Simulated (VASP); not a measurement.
# CsSi4Sb2 (P2/m) in VASP: single point with PBE

Aim: the single point of CsSi4Sb2 with PBE.

Program: VASP 6.6.1. These are calculated values, not measurements. Logs are shortened: lines on timing, memory, paths and dates and some standing lists are left out, and cuts for length are marked.

## (1) The cell of the first run

It takes space group P2/m (No. 10, monoclinic). The conventional cell has a = 6.296 Å, b = 3.753 Å, c = 7.586 Å, α = 90.00°, β = 96.26°, γ = 90.00°. Cs (site symmetry 2/m) has 6 Sb at 3.66 to 3.79 Å and 2 Cs at 3.75 Å and 8 Si at 3.76 to 3.95 Å within 4.8 Å. Within 3.2 Å of Si (site symmetry m) lie 5 Si at 2.43 to 3.08 Å and 3 Sb at 3.09 to 3.16 Å. Within 3.3 Å of Si (site symmetry m) lie 5 Si at 2.43 to 3.26 Å and 3 Sb at 2.92 to 3.04 Å. Within 3.8 Å of Sb (site symmetry 2/m) lie 6 Si at 2.92 to 3.16 Å and 4 Cs at 3.66 Å and 2 Sb at 3.75 Å. Within 4.0 Å of Sb (site symmetry 2/m) lie 8 Si at 3.04 to 3.99 Å and 2 Sb at 3.75 Å and 2 Cs at 3.79 Å.

The cell was generated, and may not be a known phase.

## (2) Single point, PBE

Contents of INCAR:

```
  PREC = Accurate
  ENCUT = 500
  EDIFF = 1E-6
  ISMEAR = 0
  SIGMA = 0.1
  LREAL = False
  LASPH = True
  NELM = 120
  ALGO = Normal
  ISIF = 2
  LWAVE = False
  LCHARG = False
  GGA = PE
  NBANDS = 26
  GGA_COMPAT = False
```

Contents of KPOINTS:

```
regular mesh
0
Gamma
  4 4 2
```

Contents of POSCAR:

```
CsSi4Sb2
1.0
    6.2957399737      0.0000000000      0.0000000000
    0.0000000000      3.7531024166      0.0000000000
   -0.8270835197      0.0000000000      7.5410180304
Cs Si Sb
1 4 2
Direct
    0.0000000000      0.0000000000      0.5000000000
    0.3492831540      0.5000000000      0.8839249030
    0.6507168460      0.5000000000      0.1160750970
    0.4423656098      0.0000000000      0.2044436688
    0.5576343902      0.0000000000      0.7955563312
    0.5000000000      0.5000000000      0.5000000000
    0.0000000000      0.0000000000      0.0000000000
```

Potentials or basis: VASP PAW PBE potentials, release 64 (Cs_sv, Si, Sb).

On the command line:

```bash
$ cat potpaw_PBE.64/Cs_sv/POTCAR potpaw_PBE.64/Si/POTCAR potpaw_PBE.64/Sb/POTCAR > POTCAR
$ mpirun -np 1 vasp_std > vasp.out
```

OUTCAR:

```text
PREC = Accurate
   ENCUT = 500
   EDIFF = 1E-6
   ISMEAR = 0
   LREAL = False
   LASPH = True
   NELM = 120
   ISIF = 2
   GGA = PE

 ion  position               nearest neighbor table
   1  0.000  0.000  0.500-
   2  0.349  0.500  0.884-   5 2.43   5 2.43   3 2.44   4 3.08   4 3.08   7 3.09   7 3.09   6 3.16

   3  0.651  0.500  0.116-   4 2.43   4 2.43   2 2.44   5 3.08   5 3.08   7 3.09   7 3.09   6 3.16

   4  0.442  0.000  0.204-   3 2.43   3 2.43   6 2.92   6 2.92   7 3.04   2 3.08   2 3.08
   5  0.558  0.000  0.796-   2 2.43   2 2.43   6 2.92   6 2.92   7 3.04   3 3.08   3 3.08
   6  0.500  0.500  0.500-   4 2.92   5 2.92   4 2.92   5 2.92   2 3.16   3 3.16
   7  0.000  0.000  0.000-   4 3.04   5 3.04   2 3.09   3 3.09   2 3.09   3 3.09

  LATTYP: Found a simple monoclinic cell.
 ALAT       =     6.2957399737
 B/A-ratio  =     0.5961336447
 C/A-ratio  =     1.2049796997
 COS(beta)  =    -0.1090241864

  Lattice vectors:

 A1 = (   6.2957399737,   0.0000000000,   0.0000000000)
 A2 = (   0.0000000000,   3.7531024166,   0.0000000000)
 A3 = (  -0.8270835197,   0.0000000000,   7.5410180304)

Analysis of symmetry for initial positions (statically):
=====================================================================
 Subroutine PRICEL returns:
 Original cell was already a primitive cell.

 Routine SETGRP: Setting up the symmetry group for a
 simple monoclinic supercell.

 Subroutine GETGRP returns: Found  4 space group operations
 (whereof  4 operations were pure point group operations)
 out of a pool of  4 trial point group operations.

The static configuration has the point symmetry C_2h.

Analysis of symmetry for dynamics (positions and initial velocities):
=====================================================================
 Subroutine PRICEL returns:
 Original cell was already a primitive cell.

 Routine SETGRP: Setting up the symmetry group for a
 simple monoclinic supercell.

 Subroutine GETGRP returns: Found  4 space group operations
 (whereof  4 operations were pure point group operations)
 out of a pool of  4 trial point group operations.

The dynamic configuration has the point symmetry C_2h.

 Subroutine INISYM returns: Found  4 space group operations
 (whereof  4 operations are pure point group operations),
 and found     1 'primitive' translations

----------------------------------------------------------------------------------------

                                     Primitive cell

  volume of cell :     178.1834

  direct lattice vectors                    reciprocal lattice vectors
     6.295739974  0.000000000  0.000000000     0.158837564  0.000000000  0.017420981
     0.000000000  3.753102417  0.000000000     0.000000000  0.266446233  0.000000000
    -0.827083520  0.000000000  7.541018030     0.000000000  0.000000000  0.132608090

  length of vectors
     6.295739974  3.753102417  7.586238863     0.159790057  0.266446233  0.132608090

  position of ions in fractional coordinates (direct lattice)
     0.000000000  0.000000000  0.500000000
     0.349283154  0.500000000  0.883924903
     0.650716846  0.500000000  0.116075097
     0.442365610  0.000000000  0.204443669
     0.557634390  0.000000000  0.795556331
     0.500000000  0.500000000  0.500000000
     0.000000000  0.000000000  0.000000000

  ion indices of the primitive-cell ions
   primitive index   ion index
                 1           1
                 2           2
                 3           3
                 4           4
                 5           5
                 6           6
                 7           7

----------------------------------------------------------------------------------------

 KPOINTS: regular mesh

Automatic generation of k-mesh.
 Grid dimensions read from file:
 generate k-points for:    4    4    2

 Generating k-lattice:

  Cartesian coordinates                     Fractional coordinates (reciprocal lattice)
     0.039709391  0.000000000  0.004355245     0.250000000  0.000000000  0.000000000
     0.000000000  0.066611558  0.000000000     0.000000000  0.250000000  0.000000000
     0.000000000  0.000000000  0.066304045     0.000000000  0.000000000  0.500000000

  Length of vectors
     0.039947514  0.066611558  0.066304045

  Shift w.r.t. Gamma in fractional coordinates (k-lattice)
     0.000000000  0.000000000  0.000000000

 Subroutine IBZKPT returns following result:
 ===========================================

 Found     18 irreducible k-points:

 Following reciprocal coordinates:
            Coordinates               Weight
  0.000000  0.000000  0.000000      1.000000
  0.250000  0.000000  0.000000      2.000000
  0.500000  0.000000  0.000000      1.000000
  0.000000  0.250000  0.000000      2.000000
  0.250000  0.250000  0.000000      4.000000
  0.500000  0.250000  0.000000      2.000000
[... 10 lines left out ...]
  0.250000  0.500000  0.500000      2.000000
  0.500000  0.500000  0.500000      1.000000
   k-points           NKPTS =     18   k-points in BZ     NKDIM =     18   number of bands    NBANDS=     26
   number of dos      NEDOS =    301   number of ions     NIONS =      7
   total plane-waves  NPLWV =  75264
   dimension x,y,z NGX =    48 NGY =   28 NGZ =   56
   dimension x,y,z NGXF=    96 NGYF=   56 NGZF=  112
   ions per type =               1   4   2
   NGX,Y,Z   is equivalent  to a cutoff of  12.67, 12.40, 12.27 a.u.
   NGXF,Y,Z  is equivalent  to a cutoff of  25.35, 24.81, 24.54 a.u.
 SYSTEM =  unknown system
   PREC   = accura    normal or accurate (medium, high low for compatibility)
   ISTART =      0    job   : 0-new  1-cont  2-samecut
   ICHARG =      2    charge: 1-file 2-atom 10-const
   ISPIN  =      1    spin polarized calculation?
   LNONCOLLINEAR =      F non collinear calculations
   LSORBIT =      F    spin-orbit coupling
   LASPH  =      T    aspherical Exc in radial PAW
   ENCUT  =  500.0 eV  36.75 Ry    6.06 a.u.  11.48  6.84 13.83*2*pi/ulx,y,z
   NELM   =    120;   NELMIN=  2; NELMDL= -5     # of ELM steps
   EDIFF  = 0.1E-05   stopping-criterion for ELM
   LREAL  =      F    real-space projection
   EDIFFG = 0.1E-04   stopping-criterion for IOM
   NSW    =      0    number of steps for IOM
   IBRION =     -1    ionic relax: 0-MD 1-quasi-New 2-CG
   NFREE  =      0    steps in history (QN), initial steepest desc. (CG)
   ISIF   =      2    stress and relaxation
   ISYM   =      2    0-nonsym 1-usesym 2-fastsym
   POTIM  = 0.5000    time-step for ionic-motion
   TEBEG  =    0.0;   TEEND  =   0.0 temperature during run
   PSTRESS=    0.0 pullay stress
   NELECT =      35.0000    total number of electrons
   NUPDOWN=      -1.0000    fix difference up-down
   EMIN   =  10.00;   EMAX   =-10.00  energy-range for DOS
   EFERMI =   0.00;   METHOD = LEGACY
   ISMEAR =     0;   SIGMA  =   0.10  broadening in eV -4-tet -1-fermi 0-gaus
   EFERMI_NEDOS =   21; number of points for ismear=-14 and -15
   IALGO  =     38    algorithm
   IMIX   =      4    mixing-type and parameters
     AMIX     =   0.40;   BMIX     =  1.00
     AMIX_MAG =   1.60;   BMIX_MAG =  1.00
  volume/ion in A,a.u.               =      25.45       171.78
  Fermi-wavevector in a.u.,A,eV,Ry     =   0.951645  1.798349 12.321828  0.905629
  Thomas-Fermi vector in A             =   2.080135
   LORBIT       =      0    0 simple, 1 ext, 2 COOP (PROOUT), +10 PAW based schemes
   GGA     = PE    functional components
   LHFCALC =     F    Hartree Fock is set to
   AEXX    =    0.0000 exact exchange contribution
   IVDW    =     0    specifies the selected vdW correction
   LEPSILON=     F    determine dielectric tensor
   LRPA    =     F    only Hartree local field effects (RPA)
 non-spin polarized calculation
 Gauss-broadening in eV      SIGMA  =   0.10
  energy-cutoff  :      500.00
  volume of cell :      178.18
 maximum number of plane-waves:      4548
 NGX is ok and might be reduce to    48

 number of electron      35.0000004 magnetization

 Free energy of the ion-electron system (eV)
  ---------------------------------------------------
  ext. energy  EPLUGINS =         0.00000000
  ---------------------------------------------------
  free energy    TOTEN  =       -28.59864360 eV

  energy without entropy =      -28.58081545  energy(sigma->0) =      -28.58972953

 E-fermi :   5.9456     XC(G=0):  -9.4800

 val. band max:        5.9111840403   @ k =   0.2500   0.0000   0.5000
 cond. band min:       5.9666473472   @ k =   0.5000   0.0000   0.0000
 fundamental gap:      0.0554633070
 Fermi energy:         5.9456339386

 k-point     1 :       0.0000    0.0000    0.0000
  band No.  band energies     occupation
      1     -16.2311      2.00000
      2      -6.2426      2.00000
      3      -4.0721      2.00000
      4      -3.8362      2.00000
      5      -3.3870      2.00000
      6      -2.6906      2.00000
[... 18 lines left out ...]
     25       9.1167      0.00000
     26       9.5229      0.00000

 k-point     2 :       0.2500    0.0000    0.0000
  band No.  band energies     occupation
      1     -16.2301      2.00000
      2      -6.1771      2.00000
      3      -4.3956      2.00000
      4      -3.6964      2.00000
      5      -3.4694      2.00000
      6      -2.8749      2.00000
[... 18 lines left out ...]
     25       9.3683      0.00000
     26      10.0473      0.00000

 k-point     3 :       0.5000    0.0000    0.0000
  band No.  band energies     occupation
      1     -16.2290      2.00000
      2      -6.1097      2.00000
      3      -4.4059      2.00000
      4      -4.1159      2.00000
      5      -3.2883      2.00000
      6      -3.2866      2.00000
[... 398 lines left out ...]
 k-point    17 :       0.2500    0.5000    0.5000
  band No.  band energies     occupation
      1     -16.0388      2.00000
      2      -4.2215      2.00000
      3      -3.8371      2.00000
      4      -3.4954      2.00000
      5      -3.1397      2.00000
      6      -3.0094      2.00000
[... 18 lines left out ...]
     25       9.4650      0.00000
     26      10.3317      0.00000

 k-point    18 :       0.5000    0.5000    0.5000
  band No.  band energies     occupation
      1     -16.0381      2.00000
      2      -4.0673      2.00000
      3      -3.5790      2.00000
      4      -3.4068      2.00000
      5      -3.2823      2.00000
      6      -3.2508      2.00000
[... 18 lines left out ...]
     25       9.2210      0.00000
     26      10.0818      0.00000

------------------------ aborting loop because EDIFF is reached ----------------------------------------

  FORCE on cell =-STRESS in cart. coord.  units (eV):
  Direction    XX          YY          ZZ          XY          YZ          ZX
  --------------------------------------------------------------------------------------
  -------------------------------------------------------------------------------------
  Total       -0.0093182      0.3089078      3.1701222      0.0000000      0.0000000     -0.1071877
  in kB       -0.0837864      2.7776165     28.5048927      0.0000000      0.0000000     -0.9638033
  external PRESSURE =      10.3995743 kB  Pullay stress =       0.0000000 kB

 VOLUME and BASIS-vectors are now :
 -----------------------------------------------------------------------------
  energy-cutoff  :      500.00
  volume of cell :      178.18
      direct lattice vectors                 reciprocal lattice vectors
     6.295739974  0.000000000  0.000000000     0.158837564  0.000000000  0.017420981
     0.000000000  3.753102417  0.000000000     0.000000000  0.266446233  0.000000000
    -0.827083520  0.000000000  7.541018030     0.000000000  0.000000000  0.132608090

 POSITION                                       TOTAL-FORCE (eV/Angst)
 -----------------------------------------------------------------------------------
     -0.41354      0.00000      3.77051        -0.000000      0.000000      0.000000
      1.46792      1.87655      6.66569        -0.044875      0.000000     -0.078734
      4.00074      1.87655      0.87532         0.044875      0.000000      0.078734
      2.61593      0.00000      1.54171        -0.016929      0.000000      0.072777
      2.85273      0.00000      5.99930         0.016929      0.000000     -0.072777
      2.73433      1.87655      3.77051         0.000000      0.000000      0.000000
      0.00000      0.00000      0.00000        -0.000000      0.000000      0.000000
 -----------------------------------------------------------------------------------
    total drift:                               -0.000000     -0.000000     -0.000000

  FREE ENERGIE OF THE ION-ELECTRON SYSTEM (eV)
  ---------------------------------------------------
  free  energy   TOTEN  =       -28.5986435989 eV

  energy  without entropy=      -28.5808154513  energy(sigma->0) =      -28.58972953
```

Run time: 81 s. Hardware: 1 thread of Intel Xeon 8481C, shared host; peak memory 0.29 GiB.

What came out:

| Item | Value |
| --- | --- |
| Free energy | -28.5986 eV |
| Pressure | 1.0 GPa |
| Largest force | 0.091 eV/Å |
| Band gap on the k mesh | zero (an odd number of electrons rules out a gap without spin polarisation) |

Forces in eV/Å, atoms in the order of the input:
```
Cs   0.000  0.000  0.000
Si  -0.045  0.000 -0.079
Si   0.045  0.000  0.079
Si  -0.017  0.000  0.073
Si   0.017  0.000 -0.073
Sb   0.000  0.000  0.000
Sb   0.000  0.000  0.000
```

Stress tensor (GPa, compression positive):
```
-0.01  0.00 -0.10
 0.00  0.28  0.00
-0.10  0.00  2.85
```

Caveat: the k points lie up to 0.42 Å⁻¹ apart, too coarse for converged energies and pressures of a metal; spin-orbit coupling is left out, which moves the levels of the heavy elements; an odd number of electrons without spin polarisation forces a metal; a magnetic or distorted state may lie lower.

The gap in the log of VASP goes by the Fermi energy; the results here count the filled bands.